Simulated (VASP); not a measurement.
Runs of VASP 6.6.1 on Se. The structure is that of space group P6/mmm (No. 191), or close to it. The cells are those of the table. This isn't the form of Se at room conditions, which is trigonal, of chains.

```tsv
task	cell	k mesh	gap on the mesh (eV)	pressure (GPa)	relaxed volume (Å³/atom)
relaxation of cell and atoms	relaxed from a = 7.078, b = 7.078, c = 3.528 Å, angles 90.0, 90.0, 120.0°, 6 atoms	6 × 6 × 10	none	0.0	25.55
single point	a = 7.078, b = 7.078, c = 3.528 Å, angles 90.0, 90.0, 120.0°, 6 atoms	6 × 6 × 10	none	0.1	-
single point	a = 6.119, b = 6.119, c = 4.300 Å, angles 90.0, 90.0, 120.0°, 6 atoms	3 × 3 × 4	none	0.0	-
relaxation of cell and atoms	relaxed from a = 6.065, b = 6.065, c = 5.066 Å, angles 90.0, 90.0, 120.0°, 6 atoms	3 × 3 × 4	none	0.0	23.27
single point	a = 6.065, b = 6.065, c = 5.066 Å, angles 90.0, 90.0, 120.0°, 6 atoms	3 × 3 × 4	none	(a)	-
relaxation of cell and atoms	relaxed from a = 6.119, b = 6.119, c = 4.300 Å, angles 90.0, 90.0, 120.0°, 6 atoms	6 × 6 × 10	none	0.0	(b)
```

Alike in all rows: level PBE; potentials or basis VASP PAW PBE potentials, release 64 (Se); no spin polarisation; cutoff (eV) 500; smearing gaussian 0.1 eV.

Question: Estimate the missing entries.

Answer: (a) -7.0; (b) 25.54.

Caveats: some runs use coarse meshes; a cell axis changed by over 15 % at a fixed basis, so the end point is rough (at least some runs).

A k mesh can miss the band edges, and the runs leave out spin-orbit coupling on Se.

A gap of «none» marks levels without a gap at the run's occupations.

Wall time of the runs with 6 atoms in the input: PBE single point (3 runs), 59 s to 5.5 min each; PBE cell relaxation (3 runs), 7.5 to 47 min each. They ran on one MPI rank of Intel Xeon 8259CL. Launch command: `mpirun -np 1 vasp_std > vasp.out`. Each time covers all that its run computed. The hosts were shared, so the times are rough.
